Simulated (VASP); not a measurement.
# BAs (F-43m) in VASP: further runs

The runs below take BAs through single point, relaxation of the atoms, with PBE.

Program: VASP 6.6.1. These are calculated values, not measurements. Logs are shortened: lines on timing, memory, paths and dates and some standing lists are left out, and cuts for length are marked.

### Step 1. The cell of the first run

Symmetry: F-43m, No. 216, cubic system. The conventional cell has a = 4.761 Å, b = 4.761 Å, c = 4.761 Å, α = 90.00°, β = 90.00°, γ = 90.00°. B (site symmetry -43m) has 4 As at 2.06 Å within 2.7 Å. As (site symmetry -43m) has 4 B at 2.06 Å within 2.7 Å.

### Step 2. Single point, PBE

The input, INCAR:

```
PREC = Accurate
ENCUT = 500
EDIFF = 1E-6
ISMEAR = 0
SIGMA = 0.01
LREAL = F
LASPH = T
NELM = 120
ALGO = Normal
ISIF = 2
LWAVE = F
LCHARG = F
GGA = PE
NBANDS = 11
GGA_COMPAT = F
```

The input, KPOINTS:

```
regular mesh
0
Gamma
  8 8 8
```

The input, POSCAR:

```
BAs
1.0
    0.0000000000      2.3805122050      2.3805122050
    2.3805122050      0.0000000000      2.3805122050
    2.3805122050      2.3805122050      0.0000000000
B As
1 1
Direct
    0.0000000000      0.0000000000      0.0000000000
    0.2500000000      0.2500000000      0.2500000000
```

Potentials or basis: VASP PAW PBE potentials, release 64 (B, As).

Command:

```console
$ cat potpaw_PBE.64/B/POTCAR potpaw_PBE.64/As/POTCAR > POTCAR
$ mpirun -np 1 vasp_std > vasp.out
```

OUTCAR:

```text
PREC = Accurate
   ENCUT = 500
   EDIFF = 1E-6
   ISMEAR = 0
   LREAL = F
   LASPH = T
   NELM = 120
   ISIF = 2
   GGA = PE

 ion  position               nearest neighbor table
   1  0.000  0.000  0.000-   2 2.06   2 2.06   2 2.06   2 2.06
   2  0.250  0.250  0.250-   1 2.06   1 2.06   1 2.06   1 2.06

  LATTYP: Found a face centered cubic cell.
 ALAT       =     4.7610244100

  Lattice vectors:

 A1 = (   0.0000000000,   2.3805122050,   2.3805122050)
 A2 = (   2.3805122050,   0.0000000000,   2.3805122050)
 A3 = (   2.3805122050,   2.3805122050,   0.0000000000)

Analysis of symmetry for initial positions (statically):
=====================================================================
 Subroutine PRICEL returns:
 Original cell was already a primitive cell.

 Routine SETGRP: Setting up the symmetry group for a
 face centered cubic supercell.

 Subroutine GETGRP returns: Found 24 space group operations
 (whereof 24 operations were pure point group operations)
 out of a pool of 48 trial point group operations.

The static configuration has the point symmetry T_d .

Analysis of symmetry for dynamics (positions and initial velocities):
=====================================================================
 Subroutine PRICEL returns:
 Original cell was already a primitive cell.

 Routine SETGRP: Setting up the symmetry group for a
 face centered cubic supercell.

 Subroutine GETGRP returns: Found 24 space group operations
 (whereof 24 operations were pure point group operations)
 out of a pool of 48 trial point group operations.

The dynamic configuration has the point symmetry T_d .

 Subroutine INISYM returns: Found 24 space group operations
 (whereof 24 operations are pure point group operations),
 and found     1 'primitive' translations

----------------------------------------------------------------------------------------

                                     Primitive cell

  volume of cell :      26.9800

  direct lattice vectors                    reciprocal lattice vectors
     0.000000000  2.380512205  2.380512205    -0.210038831  0.210038831  0.210038831
     2.380512205  0.000000000  2.380512205     0.210038831 -0.210038831  0.210038831
     2.380512205  2.380512205  0.000000000     0.210038831  0.210038831 -0.210038831

  length of vectors
     3.366552646  3.366552646  3.366552646     0.363797926  0.363797926  0.363797926

  position of ions in fractional coordinates (direct lattice)
     0.000000000  0.000000000  0.000000000
     0.250000000  0.250000000  0.250000000

  ion indices of the primitive-cell ions
   primitive index   ion index
                 1           1
                 2           2

----------------------------------------------------------------------------------------

 KPOINTS: regular mesh

Automatic generation of k-mesh.
 Grid dimensions read from file:
 generate k-points for:    8    8    8

 Generating k-lattice:

  Cartesian coordinates                     Fractional coordinates (reciprocal lattice)
    -0.026254854  0.026254854  0.026254854     0.125000000  0.000000000  0.000000000
     0.026254854 -0.026254854  0.026254854     0.000000000  0.125000000  0.000000000
     0.026254854  0.026254854 -0.026254854     0.000000000  0.000000000  0.125000000

  Length of vectors
     0.045474741  0.045474741  0.045474741

  Shift w.r.t. Gamma in fractional coordinates (k-lattice)
     0.000000000  0.000000000  0.000000000

 Subroutine IBZKPT returns following result:
 ===========================================

 Found     29 irreducible k-points:

 Following reciprocal coordinates:
            Coordinates               Weight
  0.000000  0.000000  0.000000      1.000000
  0.125000  0.000000  0.000000      8.000000
  0.250000  0.000000  0.000000      8.000000
  0.375000  0.000000  0.000000      8.000000
  0.500000  0.000000  0.000000      4.000000
  0.125000  0.125000  0.000000      6.000000
[... 16 lines left out ...]
  0.500000  0.250000  0.125000     48.000000
 -0.375000  0.250000  0.125000     24.000000
 [... further k-points ...]
   k-points           NKPTS =     29   k-points in BZ     NKDIM =     29   number of bands    NBANDS=     11
   number of dos      NEDOS =    301   number of ions     NIONS =      2
   total plane-waves  NPLWV =  21952
   dimension x,y,z NGX =    28 NGY =   28 NGZ =   28
   dimension x,y,z NGXF=    56 NGYF=   56 NGZF=   56
   ions per type =               1   1
   NGX,Y,Z   is equivalent  to a cutoff of  13.83, 13.83, 13.83 a.u.
   NGXF,Y,Z  is equivalent  to a cutoff of  27.65, 27.65, 27.65 a.u.
 SYSTEM =  unknown system
   PREC   = accura    normal or accurate (medium, high low for compatibility)
   ISTART =      0    job   : 0-new  1-cont  2-samecut
   ICHARG =      2    charge: 1-file 2-atom 10-const
   ISPIN  =      1    spin polarized calculation?
   LNONCOLLINEAR =      F non collinear calculations
   LSORBIT =      F    spin-orbit coupling
   LASPH  =      T    aspherical Exc in radial PAW
   ENCUT  =  500.0 eV  36.75 Ry    6.06 a.u.   6.14  6.14  6.14*2*pi/ulx,y,z
   NELM   =    120;   NELMIN=  2; NELMDL= -5     # of ELM steps
   EDIFF  = 0.1E-05   stopping-criterion for ELM
   LREAL  =      F    real-space projection
   EDIFFG = 0.1E-04   stopping-criterion for IOM
   NSW    =      0    number of steps for IOM
   IBRION =     -1    ionic relax: 0-MD 1-quasi-New 2-CG
   NFREE  =      0    steps in history (QN), initial steepest desc. (CG)
   ISIF   =      2    stress and relaxation
   ISYM   =      2    0-nonsym 1-usesym 2-fastsym
   POTIM  = 0.5000    time-step for ionic-motion
   TEBEG  =    0.0;   TEEND  =   0.0 temperature during run
   PSTRESS=    0.0 pullay stress
   NELECT =       8.0000    total number of electrons
   NUPDOWN=      -1.0000    fix difference up-down
   EMIN   =  10.00;   EMAX   =-10.00  energy-range for DOS
   EFERMI =   0.00;   METHOD = LEGACY
   ISMEAR =     0;   SIGMA  =   0.01  broadening in eV -4-tet -1-fermi 0-gaus
   EFERMI_NEDOS =   21; number of points for ismear=-14 and -15
   IALGO  =     38    algorithm
   IMIX   =      4    mixing-type and parameters
     AMIX     =   0.40;   BMIX     =  1.00
     AMIX_MAG =   1.60;   BMIX_MAG =  1.00
  volume/ion in A,a.u.               =      13.49        91.03
  Fermi-wavevector in a.u.,A,eV,Ry     =   1.091669  2.062956 16.214631  1.191742
  Thomas-Fermi vector in A             =   2.227919
   LORBIT       =      0    0 simple, 1 ext, 2 COOP (PROOUT), +10 PAW based schemes
   GGA     = PE    functional components
   LHFCALC =     F    Hartree Fock is set to
   AEXX    =    0.0000 exact exchange contribution
   IVDW    =     0    specifies the selected vdW correction
   LEPSILON=     F    determine dielectric tensor
   LRPA    =     F    only Hartree local field effects (RPA)
 non-spin polarized calculation
 Gauss-broadening in eV      SIGMA  =   0.01
  energy-cutoff  :      500.00
  volume of cell :       26.98
 maximum number of plane-waves:       701
 NGX is ok and might be reduce to    28

 number of electron       8.0000000 magnetization

 Free energy of the ion-electron system (eV)
  ---------------------------------------------------
  ext. energy  EPLUGINS =         0.00000000
  ---------------------------------------------------
  free energy    TOTEN  =       -11.39678473 eV

  energy without entropy =      -11.39678473  energy(sigma->0) =      -11.39678473

 E-fermi :   6.3691     XC(G=0): -10.6274

 val. band max:        6.2386952156   @ k =   0.0000   0.0000   0.0000
 cond. band min:       7.4176286782   @ k =   0.3750   0.3750   0.0000
 fundamental gap:      1.1789334627
 Fermi energy:         6.3690836271

 k-point     1 :       0.0000    0.0000    0.0000
  band No.  band energies     occupation
      1      -9.2551      2.00000
      2       6.2387      2.00000
      3       6.2387      2.00000
      4       6.2387      2.00000
      5       9.5274      0.00000
      6       9.5274      0.00000
      7       9.5274      0.00000
      8      11.0538      0.00000
      9      15.8704      0.00000
     10      19.2293      0.00000
     11      19.2293      0.00000

 k-point     2 :       0.1250    0.0000    0.0000
  band No.  band energies     occupation
      1      -8.9966      2.00000
      2       4.2641      2.00000
      3       5.7953      2.00000
      4       5.7953      2.00000
      5       9.6726      0.00000
      6      10.1105      0.00000
      7      10.1105      0.00000
      8      12.2973      0.00000
      9      16.8294      0.00000
     10      17.8791      0.00000
     11      17.8791      0.00000

 k-point     3 :       0.2500    0.0000    0.0000
  band No.  band energies     occupation
      1      -8.2437      2.00000
      2       1.2673      2.00000
      3       5.0777      2.00000
      4       5.0777      2.00000
      5       9.3577      0.00000
      6      10.9125      0.00000
      7      10.9125      0.00000
      8      14.2086      0.00000
      9      17.4933      0.00000
     10      17.4933      0.00000
     11      17.5888      0.00000

 k-point     4 :       0.3750    0.0000    0.0000
  band No.  band energies     occupation
      1      -7.1232      2.00000
      2      -1.3381      2.00000
      3       4.5740      2.00000
      4       4.5740      2.00000
      5       9.0854      0.00000
      6      11.0839      0.00000
      7      11.0839      0.00000
      8      15.0976      0.00000
      9      18.1327      0.00000
     10      18.9706      0.00000
     11      18.9706      0.00000
[... 239 lines left out ...]
 k-point    22 :       0.3750    0.2500    0.1250
  band No.  band energies     occupation
      1      -7.5849      2.00000
      2       1.0185      2.00000
      3       2.4823      2.00000
      4       4.1976      2.00000
      5       9.4766      0.00000
      6      11.5219      0.00000
      7      12.1921      0.00000
      8      13.4779      0.00000
      9      17.0263      0.00000
     10      19.6392      0.00000
     11      20.5409      0.00000

 k-point    23 :       0.5000    0.2500    0.1250
  band No.  band energies     occupation
      1      -6.5027      2.00000
      2      -0.9714      2.00000
      3       1.7600      2.00000
      4       3.4725      2.00000
      5      10.1048      0.00000
      6      11.3370      0.00000
      7      12.8043      0.00000
      8      14.3626      0.00000
      9      17.7076      0.00000
     10      19.6544      0.00000
     11      21.8372      0.00000

 k-point    24 :      -0.3750    0.2500    0.1250
  band No.  band energies     occupation
      1      -5.7659      2.00000
      2      -2.1163      2.00000
      3       1.6400      2.00000
      4       3.1316      2.00000
      5      10.2234      0.00000
      6      11.0282      0.00000
      7      13.7520      0.00000
      8      15.3256      0.00000
      9      16.6389      0.00000
     10      20.4925      0.00000
     11      21.5578      0.00000

 [... further k-points ...]

------------------------ aborting loop because EDIFF is reached ----------------------------------------

  FORCE on cell =-STRESS in cart. coord.  units (eV):
  Direction    XX          YY          ZZ          XY          YZ          ZX
  --------------------------------------------------------------------------------------
  -------------------------------------------------------------------------------------
  Total        0.8296020      0.8296020      0.8296020     -0.0000000      0.0000000      0.0000000
  in kB       49.2650722     49.2650722     49.2650722     -0.0000000      0.0000000      0.0000000
  external PRESSURE =      49.2650722 kB  Pullay stress =       0.0000000 kB

 VOLUME and BASIS-vectors are now :
 -----------------------------------------------------------------------------
  energy-cutoff  :      500.00
  volume of cell :       26.98
      direct lattice vectors                 reciprocal lattice vectors
     0.000000000  2.380512205  2.380512205    -0.210038831  0.210038831  0.210038831
     2.380512205  0.000000000  2.380512205     0.210038831 -0.210038831  0.210038831
     2.380512205  2.380512205  0.000000000     0.210038831  0.210038831 -0.210038831

 POSITION                                       TOTAL-FORCE (eV/Angst)
 -----------------------------------------------------------------------------------
      0.00000      0.00000      0.00000        -0.000000     -0.000000     -0.000000
      1.19026      1.19026      1.19026         0.000000      0.000000      0.000000
 -----------------------------------------------------------------------------------
    total drift:                               -0.000000     -0.000000     -0.000000

  FREE ENERGIE OF THE ION-ELECTRON SYSTEM (eV)
  ---------------------------------------------------
  free  energy   TOTEN  =       -11.3967847302 eV

  energy  without entropy=      -11.3967847302  energy(sigma->0) =      -11.39678473
```

Run time: 14 s. Hardware: 1 thread of Intel Xeon (Emerald Rapids), shared host; peak memory 0.16 GiB.

Results:

```yaml
Free_energy: -11.3968 eV
Pressure: 4.9 GPa
Band_gap_on_the_k_mesh: 1.18 eV (least direct gap 3.29 eV)
```

Levels at points of the mesh, in eV from the valence-band top:
```tsv
k point	band 2	band 3	band 4	band 5	band 6	band 7
(0.00, 0.00, 0.00)	0.00	0.00	0.00	3.29	3.29	3.29
(0.50, 0.00, 0.00)	-8.86	-1.84	-1.84	2.75	4.79	4.79
(0.50, 0.50, 0.00)	-8.59	-4.12	-4.12	1.41	1.43	11.46
```

Caveat: the cell stands under pressure.

### Step 3. Relaxation of the atoms, PBE (strained cell)

The input, INCAR:

```
SYSTEM = BAs
ALGO = Normal
EDIFF = 1E-7
EDIFFG = -0.002
ENCUT = 450
GGA = PE
GGA_COMPAT = .False.
IBRION = 2
ISIF = 2
ISMEAR = 0
LASPH = .True.
LCHARG = .False.
LREAL = .False.
LWAVE = .False.
NELM = 120
NELMIN = 4
NSW = 60
PREC = Accurate
SIGMA = 0.02
```

The input, KPOINTS:

```
k-points
0
Gamma
  8 8 8
  0 0 0
```

POSCAR is that of step 2.

Potentials or basis: VASP PAW PBE potentials, release 64 (B, As).

Command:

```console
$ cat potpaw_PBE.64/B/POTCAR potpaw_PBE.64/As/POTCAR > POTCAR
$ mpirun -np 1 vasp_std > vasp.out
```

Run time: 3.8 s. Hardware: 1 thread of Intel Xeon 8481C, shared host; peak memory 0.14 GiB.

Results (log left out):

```
Free energy             : -11.3964 eV
Pressure after relaxing : 4.9 GPa
Band gap on the k mesh  : 1.18 eV (least direct gap 3.29 eV)
```

Final structure:
```
CELL_PARAMETERS angstrom
0.00000 2.38051 2.38051
2.38051 0.00000 2.38051
2.38051 2.38051 0.00000
ATOMIC_POSITIONS crystal
B 0.00000 0.00000 0.00000
As 0.25000 0.25000 0.25000
```

Levels at points of the mesh, in eV from the valence-band top:
```
           k point  band 2  band 3  band 4  band 5  band 6  band 7
(0.00, 0.00, 0.00)    0.00    0.00    0.00    3.29    3.29    3.29
(0.50, 0.00, 0.00)   -8.86   -1.84   -1.84    2.75    4.79    4.79
(0.50, 0.50, 0.00)   -8.59   -4.12   -4.12    1.41    1.43   11.46
```

Caveat: the cell differs from its parent crystal (strained cell); the relaxation stopped at its first step, so nothing moved.
